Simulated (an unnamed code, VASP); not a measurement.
# MgSe in VASP and in the unnamed code

```
Mg Se
1.0
     0.00000    2.75000    2.75000
     2.75000    0.00000    2.75000
     2.75000    2.75000    0.00000
Mg Se
1 1
Direct
  0.00000 0.00000 0.00000
  0.50000 0.50000 0.50000
```

Alike in both runs: functional PBE; k mesh 4 × 4 × 4; occupations gaussian, width 0.15 eV; no spin polarisation.

The unnamed code relaxed the structure, and its values are those at the end. VASP's run is a single point on that final structure, the one shown.

```csv
,VASP,unnamed code
version,VASP 6.6.1,unnamed code
potentials or method,"VASP PAW PBE potentials, release 64 (Mg, Se), cutoff 600 eV","scalar-relativistic, plane waves, PAW"
valence electrons in the cell,8,26
```

|  | VASP | unnamed code | unnamed code less VASP |
| --- | --- | --- | --- |
| gap on the k mesh at the Fermi level (eV) | 1.72 | 1.75 | +0.024 |
| least direct gap on the mesh (eV) | 2.40 | 2.42 | +0.011 |
| pressure (GPa) | 0.5 | 0.7 | +0.12 |

VASP's potentials hold 8 valence electrons a cell and the unnamed code's 26, so a difference there can come from the potentials and not from the codes.

The k mesh is coarse, so the values compare programs but aren't converged.

Time and hardware:

|  | VASP | unnamed code |
| --- | --- | --- |
| wall time | not given | 1.8 s |
| run on | 1 core | 1 thread |
| processor | Intel Xeon 6975P-C (Granite Rapids) | Intel Xeon at 2.3 GHz |
| launch command | `mpirun -np 1 vasp_std > vasp.out` | `dft run input.yaml --threads 1 --pin off --max-ram 2304MiB --backend cpu --events-out ev --progress --plain --runs-dir out` |

Each time is that of a single run on a shared host, so it is rough. The unnamed code's time covers its whole relaxation, of 2 steps. The unnamed code was a development build.
